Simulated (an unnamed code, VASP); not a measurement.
## Two plane-wave programs on W3I

```
W I
1.0
     6.41709    0.00000    0.00000
    -3.20854    5.55736    0.00000
     0.00000    0.00000    5.15070
W I
6 2
Cartesian
  3.2085 3.7012 1.2877
  -1.6011 4.6293 3.8630
  1.6075 0.9281 1.2877
  0.0000 1.8562 3.8630
  4.8096 0.9281 1.2877
  1.6011 4.6293 3.8630
  0.0000 3.7049 1.2877
  3.2085 1.8525 3.8630
```

Alike in both runs: task single point; functional PBE; k mesh 3 × 3 × 4; occupations gaussian, width 0.1 eV; no spin polarisation.

|  | VASP | unnamed code |
| --- | --- | --- |
| version | VASP 6.6.1 | unnamed code |
| potentials or method | VASP PAW PBE potentials, release 64 (W_sv, I) | scalar-relativistic, plane waves, PAW |
| plane-wave cutoff (eV) | 520 | 420 |
| valence electrons in the cell | 98 | 118 |

```csv
,VASP,unnamed code,unnamed code less VASP
gap on the k mesh at the Fermi level (eV),none,none,-
pressure (GPa),-27.3,-27.3,+0.02
"traceless stress, the component that is largest in VASP (GPa)",2.71,2.70,-0.014
rms of the force components (eV/Å),0.640,0.641,+0.0016
```

Atom by atom the forces differ by 0.002 eV/Å (rms over components). A gap of «none» marks a metal or a gap that the smearing closes. VASP's potentials hold 98 valence electrons a cell and the unnamed code's 118, so a difference there can come from the potentials and not from the codes.

The k mesh is coarse, so the values compare programs but aren't converged. Spin-orbit coupling is off throughout.

How long it took:

|  | VASP | unnamed code |
| --- | --- | --- |
| wall time | not given | 3.3 s |
| run on | 1 core | 1 thread |
| processor | virtual AMD Turin | Intel Xeon 6975P-C (Granite Rapids) |
| launch command | `mpirun -np 1 vasp_std > vasp.out` | `dft run input.yaml --threads 1 --pin off --max-ram 2560MiB --backend cpu --events-out ev --progress --plain --runs-dir out` |

Each time is that of a single run on a host shared with other jobs, which can slow it. A time includes anything else that the run computed. The unnamed code was a development build.
